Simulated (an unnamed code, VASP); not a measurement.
One calculation of Ru8N, two programs

The input INCAR:

```
ALGO     = Normal         # electronic algorithm
DIPOL    = 0.5 0.5 0.319
EDIFF    = 1E-6           # SCF threshold, eV
ENCUT    = 520            # plane-wave cutoff, eV
GGA      = PE             # functional
GGA_COMPAT= False        
IDIPOL   = 3            
ISIF     = 2              # what is computed and relaxed
ISMEAR   = 0              # smearing method
IVDW     = 12             # dispersion correction
LASPH    = True           # aspherical terms in the spheres
LCHARG   = False          # write CHGCAR
LDIPOL   = True         
LREAL    = False          # projectors in reciprocal space
LWAVE    = False          # write WAVECAR
NBANDS   = 132            # bands
NELM     = 120            # most SCF steps
NELMDL   = -8           
PREC     = Accurate       # precision mode
SIGMA    = 0.1            # smearing width, eV
```

KPOINTS

```
k-points
0
Gamma
  6 6 1
```

Contents of POSCAR:

```
Ru8N
1.0
    5.3951895594      0.0000000000      0.0000000000
   -2.6975947797      4.6723712167      0.0000000000
    0.0000000000      0.0000000000     25.0383144398
Ru N
16 2
Direct
    0.3333333333      0.1666666667      0.1597551628
    0.3333333333      0.6666666667      0.1597551628
    0.8333333333      0.1666666667      0.1597551628
    0.8333333333      0.6666666667      0.1597551628
    0.1666666667      0.3333333333      0.2449409688
    0.1666666667      0.8333333333      0.2449409688
    0.6666666667      0.3333333333      0.2449409688
    0.6666666667      0.8333333333      0.2449409688
    0.3333333333      0.1666666667      0.3299719610
    0.3333333333      0.6666666667      0.3299719610
    0.8333333333      0.1666666667      0.3299719610
    0.8333333333      0.6666666667      0.3299719610
    0.1666666667      0.3333333333      0.4128997766
    0.1666666667      0.8333333333      0.4128997766
    0.6666666667      0.3333333333      0.4128997766
    0.6666666667      0.8333333333      0.4128997766
    0.2500000000      0.5000000000      0.5566794232
    0.2500000000      0.5000000000      0.6006120930
```

Input for the unnamed code:

```yaml
crystal:
  lattice:
    - [5.3951895594, 0.0, 0.0]
    - [-2.6975947797, 4.6723712167, 0.0]
    - [0.0, 0.0, 25.0383144398]
  atoms:
    - { symbol: Ru, position: [0.3333333333, 0.1666666667, 0.1597551628] }
    - { symbol: Ru, position: [0.3333333333, 0.6666666667, 0.1597551628] }
    - { symbol: Ru, position: [0.8333333333, 0.1666666667, 0.1597551628] }
    - { symbol: Ru, position: [0.8333333333, 0.6666666667, 0.1597551628] }
    - { symbol: Ru, position: [0.1666666667, 0.3333333333, 0.2449409688] }
    - { symbol: Ru, position: [0.1666666667, 0.8333333333, 0.2449409688] }
    - { symbol: Ru, position: [0.6666666667, 0.3333333333, 0.2449409688] }
    - { symbol: Ru, position: [0.6666666667, 0.8333333333, 0.2449409688] }
    - { symbol: Ru, position: [0.3333333333, 0.1666666667, 0.329971961] }
    - { symbol: Ru, position: [0.3333333333, 0.6666666667, 0.329971961] }
    - { symbol: Ru, position: [0.8333333333, 0.1666666667, 0.329971961] }
    - { symbol: Ru, position: [0.8333333333, 0.6666666667, 0.329971961] }
    - { symbol: Ru, position: [0.1666666667, 0.3333333333, 0.4128997766] }
    - { symbol: Ru, position: [0.1666666667, 0.8333333333, 0.4128997766] }
    - { symbol: Ru, position: [0.6666666667, 0.3333333333, 0.4128997766] }
    - { symbol: Ru, position: [0.6666666667, 0.8333333333, 0.4128997766] }
    - { symbol: "N", position: [0.25, 0.5, 0.5566794232] }
    - { symbol: "N", position: [0.25, 0.5, 0.600612093] }
basis:
  ecutwfc: 420
kpoints:
  mp_grid: { grid: [6, 6, 1] }
hamiltonian:
  xc: pbe
  dispersion: d3bj
scf:
  occupations: { method: gaussian, width: 0.1 }
output:
  forces: true
  eigenvalues: true
efield:
  axis: 3
  dipole_correction: true
  ramp_width: 0.04
```

Alike in both runs: task single point; functional PBE; dispersion D3(BJ); k mesh 6 × 6 × 1; occupations gaussian, width 0.1 eV; no spin polarisation.

```csv
,VASP,unnamed code
version,VASP 6.6.1,unnamed code
potentials or method,"VASP PAW PBE potentials, release 64 (Ru_pv, N)","scalar-relativistic, plane waves, PAW"
plane-wave cutoff (eV),520,420
valence electrons in the cell,234,266
```

|  | VASP | unnamed code | unnamed code less VASP |
| --- | --- | --- | --- |
| gap on the k mesh at the Fermi level (eV) | none | none | - |
| rms of the force components (eV/Å) | 0.458 | 0.211 | -0.2467 |

Atom by atom the forces differ by 0.345 eV/Å (rms over components). A gap of «none» marks a metal or a gap that the smearing closes. One of these differences is far larger than is usual between the two programs; its cause wasn't traced. VASP's potentials hold 234 valence electrons a cell and the unnamed code's 266, so a difference there can come from the potentials and not from the codes.

Noted on VASP's run: the standard files for N, O and F lose accuracy on very short bonds.

How long it took:

|  | unnamed code | VASP |
| --- | --- | --- |
| wall time | 48 s | not given |
| run on | 4 threads | 1 core |
| processor | Arm Neoverse V1 | AMD EPYC 9R45 (Zen 5) |
| launch command | `dft run input.yaml --threads 4 --pin off --max-ram 12288MiB --backend cpu --events-out ev --progress --plain --runs-dir out` | `mpirun -np 1 vasp_std > vasp.out` |

Each run was timed once on a host shared with other jobs, which can slow it. A time includes anything else that the run computed. The unnamed code was a development build.
